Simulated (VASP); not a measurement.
# SiO2 (P6_322) in VASP: further runs

SiO2 is run at these levels: LDA; tasks: relaxation of cell and atoms.

Everything below comes from runs of VASP 6.6.1. Logs are shortened: lines on timing, memory, paths and dates and some standing lists are left out, and cuts for length are marked.

**1. The cell of the first run**

The structure is hexagonal, space group P6_322 (No. 182). The conventional cell has a = 4.681 Å, b = 4.681 Å, c = 8.297 Å, α = 90.00°, β = 90.00°, γ = 120.00°. Within 2.1 Å of Si (site symmetry 3) lie 4 O at 1.55 to 1.56 Å. O (site symmetry 2) has 2 Si at 1.56 Å within 2.1 Å. O (site symmetry 32) has 2 Si at 1.55 Å within 2.1 Å.

**2. Relaxation of cell and atoms, LDA, target pressure 8 GPa, at which the enthalpy is minimised**

Input file INCAR:

```
PREC = Accurate
ENCUT = 600
EDIFF = 1E-7
ISMEAR = 0
SIGMA = 0.02
LREAL = False
LASPH = True
NELM = 80
ALGO = Normal
ISIF = 3
LWAVE = False
LCHARG = False
IBRION = 2
NSW = 70
EDIFFG = -0.008
PSTRESS = 80.0
```

Input file KPOINTS:

```
regular mesh
0
Gamma
  6 6 4
```

Input file POSCAR:

```
SiO2
1.0
    4.6811816208      0.0000000000      0.0000000000
   -2.3405908104      4.0540222033      0.0000000000
    0.0000000000      0.0000000000      8.2973389566
Si O
4 8
Direct
    0.6666666667      0.3333333333      0.9364362504
    0.6666666667      0.3333333333      0.5635637496
    0.3333333333      0.6666666667      0.0635637496
    0.3333333333      0.6666666667      0.4364362504
    0.0000000000      0.3759885507      0.0000000000
    0.3759885507      0.3759885507      0.5000000000
    0.6240114493      0.0000000000      0.5000000000
    0.6240114493      0.6240114493      0.0000000000
    0.0000000000      0.6240114493      0.5000000000
    0.6666666667      0.3333333333      0.7500000000
    0.3333333333      0.6666666667      0.2500000000
    0.3759885507      0.0000000000      0.0000000000
```

Potentials or basis: VASP PAW LDA potentials, release 64 (Si, O).

The run is started by

```bash
cat potpaw_LDA.64/Si/POTCAR potpaw_LDA.64/O/POTCAR > POTCAR
mpirun -np 1 vasp_std > vasp.out
```

OUTCAR:

```text
PREC = Accurate
   ENCUT = 600
   EDIFF = 1E-7
   ISMEAR = 0
   LREAL = False
   LASPH = True
   NELM = 80
   ISIF = 3
   IBRION = 2
   NSW = 70
   EDIFFG = -0.008
   PSTRESS = 80.0

 ion  position               nearest neighbor table
   1  0.667  0.333  0.936-  10 1.55   5 1.56  12 1.56   8 1.56   3 2.90   3 2.90   3 2.90   2 3.09

   2  0.667  0.333  0.564-  10 1.55   7 1.56   9 1.56   6 1.56   4 2.90   4 2.90   4 2.90   1 3.09

   3  0.333  0.667  0.064-  11 1.55  12 1.56   5 1.56   8 1.56   1 2.90   1 2.90   1 2.90   4 3.09

   4  0.333  0.667  0.436-  11 1.55   9 1.56   7 1.56   6 1.56   2 2.90   2 2.90   2 2.90   3 3.09

   5  0.000  0.376  0.000-   1 1.56   3 1.56
   6  0.376  0.376  0.500-   4 1.56   2 1.56
   7  0.624  0.000  0.500-   2 1.56   4 1.56
   8  0.624  0.624  0.000-   1 1.56   3 1.56
   9  0.000  0.624  0.500-   4 1.56   2 1.56
  10  0.667  0.333  0.750-   1 1.55   2 1.55
  11  0.333  0.667  0.250-   3 1.55   4 1.55
  12  0.376  0.000  0.000-   3 1.56   1 1.56

  LATTYP: Found a hexagonal cell.
 ALAT       =     4.6811816208
 C/A-ratio  =     1.7724881512

  Lattice vectors:

 A1 = (   4.6811816208,   0.0000000000,   0.0000000000)
 A2 = (  -2.3405908104,   4.0540222033,   0.0000000000)
 A3 = (   0.0000000000,   0.0000000000,   8.2973389566)

Analysis of symmetry for initial positions (statically):
=====================================================================
 Subroutine PRICEL returns:
 Original cell was already a primitive cell.

 Routine SETGRP: Setting up the symmetry group for a
 hexagonal supercell.

 Subroutine GETGRP returns: Found 12 space group operations
 (whereof  6 operations were pure point group operations)
 out of a pool of 24 trial point group operations.

The static configuration has the point symmetry D_3 .
 The point group associated with its full space group is D_6 .

Analysis of symmetry for dynamics (positions and initial velocities):
=====================================================================
 Subroutine PRICEL returns:
 Original cell was already a primitive cell.

 Routine SETGRP: Setting up the symmetry group for a
 hexagonal supercell.

 Subroutine GETGRP returns: Found 12 space group operations
 (whereof  6 operations were pure point group operations)
 out of a pool of 24 trial point group operations.

The dynamic configuration has the point symmetry D_3 .
 The point group associated with its full space group is D_6 .

 Subroutine INISYM returns: Found 12 space group operations
 (whereof  6 operations are pure point group operations),
 and found     1 'primitive' translations

----------------------------------------------------------------------------------------

                                     Primitive cell

  volume of cell :     157.4637

  direct lattice vectors                    reciprocal lattice vectors
     4.681181621  0.000000000  0.000000000     0.213621278  0.123334302  0.000000000
    -2.340590810  4.054022203  0.000000000     0.000000000  0.246668605  0.000000000
     0.000000000  0.000000000  8.297338957     0.000000000  0.000000000  0.120520568

  length of vectors
     4.681181621  4.681181621  8.297338957     0.246668605  0.246668605  0.120520568

  position of ions in fractional coordinates (direct lattice)
     0.666666667  0.333333333  0.936436250
     0.666666667  0.333333333  0.563563750
     0.333333333  0.666666667  0.063563750
     0.333333333  0.666666667  0.436436250
     0.000000000  0.375988551  0.000000000
     0.375988551  0.375988551  0.500000000
     0.624011449  0.000000000  0.500000000
     0.624011449  0.624011449  0.000000000
     0.000000000  0.624011449  0.500000000
     0.666666667  0.333333333  0.750000000
     0.333333333  0.666666667  0.250000000
     0.375988551  0.000000000  0.000000000

  ion indices of the primitive-cell ions
   primitive index   ion index
                 1           1
                 2           2
                 3           3
                 4           4
                 5           5
                 6           6
                 7           7
                 8           8
                 9           9
                10          10
                11          11
                12          12

----------------------------------------------------------------------------------------

 KPOINTS: regular mesh

Automatic generation of k-mesh.
 Grid dimensions read from file:
 generate k-points for:    6    6    4

 Generating k-lattice:

  Cartesian coordinates                     Fractional coordinates (reciprocal lattice)
     0.035603546  0.020555717  0.000000000     0.166666667  0.000000000  0.000000000
     0.000000000  0.041111434  0.000000000     0.000000000  0.166666667  0.000000000
     0.000000000  0.000000000  0.030130142     0.000000000  0.000000000  0.250000000

  Length of vectors
     0.041111434  0.041111434  0.030130142

  Shift w.r.t. Gamma in fractional coordinates (k-lattice)
     0.000000000  0.000000000  0.000000000

 Subroutine IBZKPT returns following result:
 ===========================================

 Found     21 irreducible k-points:

 Following reciprocal coordinates:
            Coordinates               Weight
  0.000000  0.000000  0.000000      1.000000
  0.166667  0.000000  0.000000      6.000000
  0.333333  0.000000  0.000000      6.000000
  0.500000  0.000000  0.000000      3.000000
  0.166667  0.166667  0.000000      6.000000
  0.333333  0.166667  0.000000     12.000000
[... 13 lines left out ...]
  0.333333  0.166667  0.500000     12.000000
  0.333333  0.333333  0.500000      2.000000
   k-points           NKPTS =     21   k-points in BZ     NKDIM =     21   number of bands    NBANDS=     39
   number of dos      NEDOS =    301   number of ions     NIONS =     12
   total plane-waves  NPLWV = 112000
   dimension x,y,z NGX =    40 NGY =   40 NGZ =   70
   dimension x,y,z NGXF=    80 NGYF=   80 NGZF=  140
   ions per type =               4   8
   NGX,Y,Z   is equivalent  to a cutoff of  14.21, 14.21, 14.03 a.u.
   NGXF,Y,Z  is equivalent  to a cutoff of  28.41, 28.41, 28.05 a.u.
 SYSTEM =  unknown system
   PREC   = accura    normal or accurate (medium, high low for compatibility)
   ISTART =      0    job   : 0-new  1-cont  2-samecut
   ICHARG =      2    charge: 1-file 2-atom 10-const
   ISPIN  =      1    spin polarized calculation?
   LNONCOLLINEAR =      F non collinear calculations
   LSORBIT =      F    spin-orbit coupling
   LASPH  =      T    aspherical Exc in radial PAW
   ENCUT  =  600.0 eV  44.10 Ry    6.64 a.u.   9.35  9.35 16.57*2*pi/ulx,y,z
   NELM   =     80;   NELMIN=  2; NELMDL= -5     # of ELM steps
   EDIFF  = 0.1E-06   stopping-criterion for ELM
   LREAL  =      F    real-space projection
   EDIFFG = -.8E-02   stopping-criterion for IOM
   NSW    =     70    number of steps for IOM
   IBRION =      2    ionic relax: 0-MD 1-quasi-New 2-CG
   NFREE  =      1    steps in history (QN), initial steepest desc. (CG)
   ISIF   =      3    stress and relaxation
   ISYM   =      2    0-nonsym 1-usesym 2-fastsym
   POTIM  = 0.5000    time-step for ionic-motion
   TEBEG  =    0.0;   TEEND  =   0.0 temperature during run
   PSTRESS=   80.0 pullay stress
   NELECT =      64.0000    total number of electrons
   NUPDOWN=      -1.0000    fix difference up-down
   EMIN   =  10.00;   EMAX   =-10.00  energy-range for DOS
   EFERMI =   0.00;   METHOD = LEGACY
   ISMEAR =     0;   SIGMA  =   0.02  broadening in eV -4-tet -1-fermi 0-gaus
   EFERMI_NEDOS =   21; number of points for ismear=-14 and -15
   IALGO  =     38    algorithm
   IMIX   =      4    mixing-type and parameters
     AMIX     =   0.40;   BMIX     =  1.00
     AMIX_MAG =   1.60;   BMIX_MAG =  1.00
  volume/ion in A,a.u.               =      13.12        88.55
  Fermi-wavevector in a.u.,A,eV,Ry     =   1.212666  2.291607 20.008180  1.470560
  Thomas-Fermi vector in A             =   2.348143
   LORBIT       =      0    0 simple, 1 ext, 2 COOP (PROOUT), +10 PAW based schemes
   GGA     = CA    functional components
   LHFCALC =     F    Hartree Fock is set to
   AEXX    =    0.0000 exact exchange contribution
   IVDW    =     0    specifies the selected vdW correction
   LEPSILON=     F    determine dielectric tensor
   LRPA    =     F    only Hartree local field effects (RPA)
 conjugate gradient relaxation of ions
 non-spin polarized calculation
 Gauss-broadening in eV      SIGMA  =   0.02
  energy-cutoff  :      600.00
  volume of cell :      157.46
 maximum number of plane-waves:      5302
 NGX is ok and might be reduce to    40

--------------------------------------- Ionic step        1  -------------------------------------------

 number of electron      64.0000022 magnetization

 Free energy of the ion-electron system (eV)
  ---------------------------------------------------
  ext. energy  EPLUGINS =         0.00000000
  ---------------------------------------------------
  free energy    TOTEN  =      -102.60606954 eV

  energy without entropy =     -102.60606954  energy(sigma->0) =     -102.60606954

------------------------ aborting loop because EDIFF is reached ----------------------------------------

  FORCE on cell =-STRESS in cart. coord.  units (eV):
  Direction    XX          YY          ZZ          XY          YZ          ZX
  --------------------------------------------------------------------------------------
  -------------------------------------------------------------------------------------
  Total       19.8986514     19.8986514     20.7137413      0.0000000     -0.0000000      0.0000000
  in kB      202.4667816    202.4667816    210.7602397      0.0000000     -0.0000000      0.0000000
  external PRESSURE =     125.2312676 kB  Pullay stress =      80.0000000 kB
[... 35 lines left out ...]
--------------------------------------- Ionic step        2  -------------------------------------------

 number of electron      63.9999976 magnetization

 E-fermi :  -0.2426     XC(G=0):  -8.7418

 val. band max:       -0.4070002710   @ k =   0.0000   0.0000   0.2500
 cond. band min:       4.5848304304   @ k =   0.0000   0.0000   0.0000
 fundamental gap:      4.9918307014
 Fermi energy:        -0.2426031036

 k-point     1 :       0.0000    0.0000    0.0000
  band No.  band energies     occupation
      1     -19.3822      2.00000
      2     -18.9731      2.00000
      3     -18.0755      2.00000
      4     -17.4355      2.00000
      5     -17.2787      2.00000
      6     -17.2787      2.00000
[... 962 lines left out ...]
  energy  without entropy=     -103.4036687313  energy(sigma->0) =     -103.40366873

  enthalpy is  TOTEN    =       -95.1291584422 eV   P V=        8.2745102890

[... ionic steps 4 to 16 ...]

--------------------------------------- Ionic step       17  -------------------------------------------

 number of electron      63.9999989 magnetization

------------------------ aborting loop because EDIFF is reached ----------------------------------------
[... 91 lines left out ...]
--------------------------------------- Ionic step       19  -------------------------------------------

 number of electron      63.9999989 magnetization

 Free energy of the ion-electron system (eV)
  ---------------------------------------------------
  ext. energy  EPLUGINS =         0.00000000
  ---------------------------------------------------
  free energy    TOTEN  =      -103.12770245 eV

  energy without entropy =     -103.12770245  energy(sigma->0) =     -103.12770245

 E-fermi :   0.7633     XC(G=0):  -9.3620

 val. band max:        0.6470670973   @ k =   0.0000   0.0000   0.2500
 cond. band min:       6.1999273819   @ k =   0.0000   0.0000   0.0000
 fundamental gap:      5.5528602846
 Fermi energy:         0.7632599152

 k-point     1 :       0.0000    0.0000    0.0000
  band No.  band energies     occupation
      1     -19.0384      2.00000
      2     -18.6332      2.00000
      3     -17.3913      2.00000
      4     -16.7085      2.00000
      5     -16.5330      2.00000
      6     -16.5330      2.00000
[... 914 lines left out ...]
  energy  without entropy=     -103.1277024452  energy(sigma->0) =     -103.12770245

  enthalpy is  TOTEN    =       -95.2445555970 eV   P V=        7.8831468483

 reached required accuracy - stopping structural energy minimisation
```

Run time: 30 min. Hardware: 1 thread of Oxide Virtual Turin-like, shared host; peak memory 0.29 GiB.

Results:

```yaml
Free_energy: -103.1277 eV
Relaxed_volume: 13.16 Å³/atom
Relaxed_cell: a = 4.636 Å, b = 4.636 Å, c = 8.483 Å, α = 90.00°, β = 90.00°, γ = 120.00°
Space_group_after_relaxing_to_0.1_Å: P6_322 (No. 182)
Energy_change_on_relaxing_the_run_minimises_the_enthalpy: -43.5 meV/atom
Ionic_steps: 19
Pressure_after_relaxing: 8.0 GPa
Largest_force_after_relaxing: 0.006 eV/Å
Band_gap_on_the_k_mesh: 5.55 eV (least direct gap 5.70 eV)
```

Forces on the atoms (eV/Å):
```
Si   0.000  0.000 -0.001
Si   0.000  0.000  0.001
Si   0.000  0.000  0.001
Si   0.000  0.000 -0.001
O    0.003 -0.005  0.000
O   -0.003 -0.005  0.000
O    0.006  0.000  0.000
O    0.003  0.005  0.000
O   -0.003  0.005  0.000
O    0.000  0.000  0.000
O    0.000  0.000  0.000
O   -0.006  0.000  0.000
```

The path:
| step | energy change (eV) | largest force (eV/Å) | pressure (GPa) | volume (Å³) |
| --- | --- | --- | --- | --- |
| 1 | 0.0000 | 1.2927 | 20.52 | 157.46 |
| 2 | -0.3601 | 1.4142 | -10.99 | 182.01 |
| 3 | -0.7976 | 0.2054 | 6.93 | 165.72 |
| 4 | -0.7835 | 0.2399 | 7.34 | 165.42 |
| 5 | -0.7621 | 0.4439 | 7.27 | 164.63 |
| 6 | -0.7543 | 0.5663 | 7.26 | 164.47 |
| 7 | -0.7466 | 0.5495 | 7.28 | 164.16 |
| 8 | -0.7218 | 0.4990 | 7.35 | 163.22 |
| 9 | -0.6643 | 0.3938 | 7.47 | 161.36 |
| 10 | -0.5095 | 0.1677 | 7.71 | 157.67 |
| 11 | -0.5205 | 0.1821 | 7.70 | 157.88 |
| 12 | -0.5219 | 0.0423 | 8.02 | 157.89 |
| 13 | -0.5219 | 0.0142 | 7.94 | 157.89 |
| 14 | -0.5200 | 0.0208 | 8.01 | 157.85 |
| 15 | -0.5137 | 0.0402 | 8.24 | 157.72 |
| 16 | -0.5171 | 0.0298 | 8.12 | 157.79 |
| 17 | -0.5188 | 0.0116 | 8.08 | 157.82 |
| 18 | -0.5206 | 0.0113 | 8.02 | 157.86 |
| 19 | -0.5216 | 0.0058 | 7.98 | 157.88 |

Final structure:
```
Si O
1.0
     4.63569    0.00000    0.00000
    -2.31785    4.01463    0.00000
     0.00000    0.00000    8.48321
Si O
4 8
Direct
  0.66667 0.33333 0.93596
  0.66667 0.33333 0.56404
  0.33333 0.66667 0.06404
  0.33333 0.66667 0.43596
  0.00000 0.35117 0.00000
  0.35117 0.35117 0.50000
  0.64883 0.00000 0.50000
  0.64883 0.64883 0.00000
  0.00000 0.64883 0.50000
  0.66667 0.33333 0.75000
  0.33333 0.66667 0.25000
  0.35117 0.00000 0.00000
```

Levels at points of the mesh, in eV from the valence-band top:
```csv
k point,band 29,band 30,band 31,band 32,band 33,band 34,band 35,band 36
"(0.00, 0.00, 0.00)",-0.59,-0.59,-0.15,-0.15,5.55,8.18,8.24,9.76
"(0.50, 0.00, 0.00)",-0.96,-0.77,-0.72,-0.19,7.99,8.75,8.75,8.99
"(0.00, 0.00, 0.50)",-0.63,-0.63,-0.07,-0.07,6.42,6.42,9.22,9.22
"(0.50, 0.00, 0.50)",-0.79,-0.79,-0.53,-0.53,8.39,8.39,8.93,8.93
```

Caveat: the cell is relaxed towards a set pressure, so the run minimises the enthalpy, not the energy.

(Continued in part 2 of 2.)
